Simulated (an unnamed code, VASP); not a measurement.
**Two plane-wave programs on Mg**

Contents of INCAR:

```
SYSTEM = Mg
ALGO     = Normal         ! electronic algorithm
EDIFF    = 1E-6           ! SCF threshold, eV
ENCUT    = 520            ! plane-wave cutoff, eV
ISIF     = 2              ! what is computed and relaxed
ISMEAR   = -1             ! smearing method
LASPH    = .True.         ! aspherical terms in the spheres
LCHARG   = .False.        ! write CHGCAR
LREAL    = .False.        ! projectors in reciprocal space
LWAVE    = .False.        ! write WAVECAR
NBANDS   = 7              ! bands
NELM     = 80             ! most SCF steps
PREC     = Accurate       ! precision mode
SIGMA    = 0.1            ! smearing width, eV
```

The input KPOINTS:

```
k-points
0
Gamma
  12 12 12
  0 0 0
```

The input POSCAR:

```
Mg
1.0
    2.8770343220      0.0000000000      0.0000000000
    0.0000000000      2.8770343220      0.0000000000
    0.0000000000      0.0000000000      2.8770343220
Mg
1
Direct
    0.0000000000      0.0000000000      0.0000000000
```

Input for the unnamed code:

```yaml
crystal:
  lattice:
    - [2.877034322, 0.0, 0.0]
    - [0.0, 2.877034322, 0.0]
    - [0.0, 0.0, 2.877034322]
  atoms:
    - { symbol: Mg, position: [0.0, 0.0, 0.0] }
hamiltonian:
  xc: lda
  pseudopotentials:
    kind: paw
    paw:
      Mg: "pseudopotentials/Mg.paw"
basis:
  ecutwfc: 420
  fft_grid_basis: typed
kpoints:
  mp_grid: { grid: [12, 12, 12], shift: [0, 0, 0] }
magnetization:
  spin_polarized: false
scf:
  occupations: { method: fermi_dirac, width: 0.1 }
  lower_state_search: "off"
output:
  stress: true
```

Alike in both runs: task single point; functional LDA; k mesh 12 × 12 × 12; occupations fermi-dirac, width 0.1 eV; no spin polarisation.

|  | VASP | unnamed code |
| --- | --- | --- |
| version | VASP 6.6.1 | unnamed code |
| potentials or method | VASP PAW LDA potentials, release 64 (Mg), cutoff 520 eV | plane waves (420 eV) with PAW, scalar-relativistic |
| valence electrons in the cell | 2 | 10 |

The unnamed code gave:

* pressure (GPa): 2.5

Task: What did VASP give for the same quantities?

Result: Pressure (GPa): 2.3.

LDA's correlation is that of Perdew and Zunger in VASP and of Perdew and Wang (1992) in the unnamed code. VASP's potentials hold 2 valence electrons a cell and the unnamed code's 10, so a difference there can come from the potentials and not from the codes.
